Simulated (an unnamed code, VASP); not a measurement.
**TiTe2 in VASP and in the unnamed code**

```
CELL_PARAMETERS angstrom
5.31017 0.00000 0.00000
-2.65509 4.59874 0.00000
0.00000 0.00000 5.91423
ATOMIC_POSITIONS crystal
Ti 0.33333 0.66667 0.25000
Ti 0.66667 0.33333 0.75000
Te 0.00000 0.00000 0.00000
Te 0.00000 0.00000 0.50000
Te 0.33333 0.66667 0.75000
Te 0.66667 0.33333 0.25000
```

Alike in both runs: functional PBE; k mesh 6 × 6 × 4; occupations gaussian, width 0.1 eV; no spin polarisation.

The unnamed code relaxed the structure, and its values are those at the end. VASP's run is a single point on that final structure, the one shown.

```csv
,VASP,unnamed code
version,VASP 6.6.1,unnamed code
potentials or method,"VASP PAW PBE potentials, release 64 (Ti_sv, Te)","scalar-relativistic, plane waves, PAW"
plane-wave cutoff (eV),520,420
valence electrons in the cell,48,88
```

```tsv
	VASP	unnamed code	unnamed code less VASP
gap on the k mesh at the Fermi level (eV)	none	none	-
pressure (GPa)	-0.1	-0.1	+0.01
```

A gap of «none» marks a metal or a gap that the smearing closes. VASP's potentials hold 48 valence electrons a cell and the unnamed code's 88, so a difference there can come from the potentials and not from the codes.

Spin-orbit coupling is off throughout.

Time and hardware:

- unnamed code: 24 s of wall time on 1 thread of an Intel Xeon 6975P-C (Granite Rapids), started by `dft run input.yaml --threads 1 --pin off --max-ram 2560MiB --backend cpu --events-out ev --progress --plain --runs-dir out`.

Each time is that of a single run on a shared host, so it is rough. The unnamed code's time covers its whole relaxation, of 4 steps. The unnamed code was a development build. These times show the scale of the cost.
